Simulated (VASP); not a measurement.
# Si4C3: relaxation of cell and atoms with PBE

Si4C3:

```
Si C
1.0
     0.00000    3.81140    3.81140
     3.81140    0.00000    3.81140
     3.81140    3.81140    0.00000
Si C
4 3
Direct
  0.11202 0.11202 0.11202
  0.11202 0.11202 0.66393
  0.11202 0.66393 0.11202
  0.66393 0.11202 0.11202
  0.00000 0.00000 0.00000
  0.25000 0.25000 0.25000
  0.50000 0.50000 0.50000
```

The cell was generated, and may not be a known phase.

* Program: VASP 6.6.1
* Task: relaxation of cell and atoms
* Functional: PBE
* Potentials or basis: VASP PAW PBE potentials, release 64 (Si, C)
* Cutoff: 600 eV
* k mesh: 4 × 4 × 4
* Occupations: gaussian, width 0.2 eV
* Spin: no spin polarisation
* Dipole correction: no
* Further INCAR settings: ALGO = Normal; EDIFF = 1e-07; IBRION = 2; EDIFFG = -0.08; NSW = 36; ISIF = 3

- Relaxed volume: 21.70 Å³/atom
- Relaxed cell: a = 5.989 Å, b = 5.989 Å, c = 5.989 Å, α = 60.00°, β = 60.00°, γ = 60.00°
- Space group after relaxing (to 0.1 Å): F-43m (No. 216)
- Pressure after relaxing: -0.2 GPa
- Largest force after relaxing: 0.043 eV/Å
- Band gap on the k mesh: zero (bands 14 and 15 overlap by 0.61 eV)

Forces on the atoms (eV/Å):
```
Si   0.025  0.025  0.025
Si  -0.025 -0.025  0.025
Si  -0.025  0.025 -0.025
Si   0.025 -0.025 -0.025
C    0.000  0.000  0.000
C    0.000  0.000  0.000
C    0.000  0.000  0.000
```

Final structure:
```xyz
7
Lattice="0.0000 4.2348 4.2348 4.2348 0.0000 4.2348 4.2348 4.2348 0.0000" Properties=species:S:1:pos:R:3 pbc="T T T"
Si    1.0617    1.0617    1.0617
Si    3.1732    3.1732    1.0617
Si    3.1732    1.0617    3.1732
Si    1.0617    3.1732    3.1732
C     0.0000    0.0000    0.0000
C     2.1174    2.1174    2.1174
C     4.2348    4.2348    4.2348
```

Levels at points of the mesh, in eV from the Fermi level:
```tsv
k point	band 11	band 12	band 13	band 14	band 15	band 16	band 17	band 18
(0.00, 0.00, 0.00)	-1.26	-1.26	-0.56	-0.56	-0.56	1.19	1.19	1.19
(0.50, 0.00, 0.00)	-1.47	-1.47	-0.31	-0.08	-0.08	0.90	1.41	1.41
(0.50, 0.50, 0.00)	-0.86	-0.83	-0.66	-0.66	0.34	0.43	0.46	0.86
```

Wall time 4.8 min on 1 thread of Intel(R) Xeon(R) Processor (Emerald Rapids) (shared host), peak memory 0.32 GiB.

Caveat: the volume moved by over 15 % at a fixed basis, so the end points are rough; semilocal functionals underestimate gaps, and a narrow one can read as zero; the relaxation stopped at a loose force limit of 0.08 eV/Å, so its end isn't a converged minimum.
